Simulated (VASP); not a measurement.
Input of a VASP 6.6.1 run:

The input POSCAR:

```
Co2O
1.0
    2.8058730000      0.0000000000      0.0000000000
    0.0000000000      4.5287290000      0.0000000000
    0.0000000000      0.0000000000      4.2717900000
Co O
4 2
Direct
    0.0000000000      0.3250000000      0.2610000000
    0.5000000000      0.1750000000      0.7610000000
    0.0000000000      0.6750000000      0.7390000000
    0.5000000000      0.8250000000      0.2390000000
    0.0000000000      0.0000000000      0.0000000000
    0.5000000000      0.5000000000      0.5000000000
```

Contents of INCAR.step1:

```
SYSTEM = Co2O
  ALGO = Normal
  EDIFF = 1E-4
  ENCUT = 520
  GGA = PE
  ISMEAR = -1
  LASPH = .True.
  LCHARG = .False.
  LREAL = .False.
  LWAVE = .True.
  NBANDS = 33
  NELM = 80
  PREC = Accurate
  SIGMA = 0.1
```

Contents of INCAR.step2:

```
SYSTEM = Co2O
  ALGO = Normal
  EDIFF = 1E-6
  ENCUT = 520
  ISIF = 2
  ISMEAR = -1
  ISTART = 1
  LASPH = .True.
  LCHARG = .True.
  LELF = .True.
  LMIXTAU = .True.
  LREAL = .False.
  LVHAR = .True.
  LWAVE = .False.
  METAGGA = R2SCAN
  NBANDS = 33
  NELM = 80
  PREC = Accurate
  SIGMA = 0.1
```

File KPOINTS:

```
k-points
0
Gamma
  6 4 4
  0 0 0
```

Potentials or basis: VASP PAW PBE potentials, release 64 (Co, O).

Command:

```bash
$ cat potpaw_PBE.64/Co/POTCAR potpaw_PBE.64/O/POTCAR > POTCAR
$ cp INCAR.step1 INCAR
$ mpirun -np 1 vasp_std > vasp.out
$ cp INCAR.step2 INCAR
$ mpirun -np 1 vasp_std > vasp.out
```

(1) What does it give for the pressure?

(2) What does it give for the band gap on the k mesh?

(3) Estimate the largest force.

Answers

(1) 14.7 GPa.

(2) zero (band 24 reaches 10.96 eV, above the bottom of band 25 at 10.62 eV).

(3) 0.479 eV/Å.

Caveat: the k points lie up to 0.37 Å⁻¹ apart; the PAW data sets were made with another functional, which shifts forces and pressure a little; the run has no spin polarisation.

Time and hardware: the r2SCAN single point behind this (6 atoms in its input) took 4.2 min on one MPI rank of AMD EPYC 9R14 (Zen 4). The host was shared, so the time is rough.
